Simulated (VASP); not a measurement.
Write the native input for VASP 6.6.1 that does the following.

| Item | Value |
| --- | --- |
| Task | single point |
| Functional | PBEsol |
| Potentials or basis | VASP PAW PBE potentials, release 64 (Si, P) |
| Cutoff | 400 eV |
| k mesh | 1 × 1 × 1 |
| Occupations | fermi-dirac, width 0.05 eV |
| Spin | collinear spin |
| Dipole correction | no |
| Further INCAR settings | LREAL = Auto; ALGO = Normal; EDIFF = 1e-06; NBANDS = 168 |

The structure of Si62P (a cell with a defect) lies in POSCAR:

```
Si62P
1.0
   10.8655790000      0.0000000000      0.0000000000
    0.0000000000     10.8655790000      0.0000000000
    0.0000000000      0.0000000000     10.8655790000
Si P
62 1
Direct
    0.0002030000      0.0002240000      0.0007220000
    0.0051030000      0.9997300000      0.5006530000
    0.0050530000      0.5001080000      0.0002390000
    0.0003620000      0.5002610000      0.5007830000
    0.5010940000      0.9999510000      0.0004870000
    0.4997500000      0.0006960000      0.5007010000
    0.4997550000      0.5001990000      0.0010790000
    0.1254120000      0.1240160000      0.1245040000
    0.1279310000      0.1275080000      0.6259490000
    0.1278620000      0.6254350000      0.1279670000
    0.1206560000      0.6284150000      0.6288950000
    0.6255610000      0.1246040000      0.1250720000
    0.6221340000      0.1299490000      0.6246670000
    0.6220440000      0.6242180000      0.1303870000
    0.2504060000      0.2494430000      0.9974850000
    0.2487730000      0.2541930000      0.4952170000
    0.2527920000      0.7492870000      0.0000640000
    0.2532480000      0.7426280000      0.5026130000
    0.7462090000      0.2525420000      0.9960570000
    0.7498410000      0.2514590000      0.4994960000
    0.7478990000      0.7508240000      0.0051630000
    0.7507570000      0.7506160000      0.5089130000
    0.3731410000      0.3744850000      0.1240910000
    0.3760840000      0.4019770000      0.5909370000
    0.3771460000      0.8684700000      0.1304750000
    0.3777180000      0.8719470000      0.6242790000
    0.8729950000      0.3753220000      0.1208830000
    0.8725250000      0.3788500000      0.6247700000
    0.8745860000      0.8755970000      0.1268300000
    0.8756520000      0.8807940000      0.6275100000
    0.2503880000      0.9970130000      0.2499190000
    0.2529360000      0.9995720000      0.7497460000
    0.2487030000      0.4946870000      0.2545850000
    0.2531930000      0.5022550000      0.7432350000
    0.7462120000      0.9955890000      0.2530440000
    0.7479660000      0.0046550000      0.7512820000
    0.7498660000      0.4991080000      0.2518840000
    0.7508630000      0.5084420000      0.7512250000
    0.3731140000      0.1236150000      0.3749780000
    0.3772490000      0.1300590000      0.8689530000
    0.3759400000      0.5904590000      0.4022600000
    0.3777390000      0.6238600000      0.8724580000
    0.8730290000      0.1203780000      0.3758280000
    0.8746440000      0.1263660000      0.8760400000
    0.8726070000      0.6243100000      0.3793310000
    0.8756920000      0.6271090000      0.8813070000
    0.9925450000      0.2455790000      0.2460730000
    0.9981210000      0.2516380000      0.7491920000
    0.9981020000      0.7487200000      0.2521010000
    0.9964660000      0.7539140000      0.7543460000
    0.4967120000      0.2482020000      0.2486790000
    0.4940640000      0.2669230000      0.7330760000
    0.4940590000      0.7327490000      0.2674140000
    0.5070880000      0.7485320000      0.7489350000
    0.1162820000      0.3702730000      0.3707860000
    0.1281860000      0.3745740000      0.8704780000
    0.1281820000      0.8699800000      0.3750380000
    0.1264960000      0.8758370000      0.8762740000
    0.6254430000      0.3693010000      0.3696580000
    0.6211080000      0.3793120000      0.8686440000
    0.6211040000      0.8682050000      0.3798680000
    0.6266530000      0.8755880000      0.8760240000
    0.6279800000      0.6256540000      0.6262660000
```

The input as run:

INCAR

```
PREC = Accurate ; ENCUT = 400
EDIFF = 1E-6 ; ISMEAR = -1
SIGMA = 0.05 ; LREAL = Auto
LASPH = T ; NELM = 200
ALGO = Normal ; ISIF = 2
LWAVE = F ; LCHARG = F
ISPIN = 2 ; MAGMOM = 0 0 0 0 0 0 0 0 0 0 0 0 0 0 0 0 0 0 0 0 0 0.143 0 0.143 0 0 0 0 0 0 0 0 0 0 0 0 0 0.143 0 0 0.143 0 0 0 0 0 0 0 0 0 0 0 0 0.143 0 0 0 0 0.143 0 0 0 0.143
LORBIT = 11 ; GGA = PS
NBANDS = 168 ; GGA_COMPAT = F
```

KPOINTS

```
regular mesh
0
Gamma
  1 1 1
```

Potentials or basis: VASP PAW PBE potentials, release 64 (Si, P).

The run is started by

```bash
$ cat potpaw_PBE.64/Si/POTCAR potpaw_PBE.64/P/POTCAR > POTCAR
$ mpirun -np 1 vasp_gam > vasp.out
```

It gave:

The pressure is -0.5 GPa. The largest force is 0.075 eV/Å, the net moment is 0.10 μB per cell and the valence electrons inside the program's atomic spheres are Si 1.69, 1.68, 1.70, 1.67, 1.66, 1.59, 1.64, 1.65 (each value once); P 2.51.

Caveat: the k points lie up to 0.58 Å⁻¹ apart; the PAW data sets were made with another functional, which shifts forces and pressure a little.

Run time: 6.4 min on 1 thread of Intel(R) Xeon(R) Platinum 8488C (Sapphire Rapids), on a shared host, peak memory 1.1 GiB.
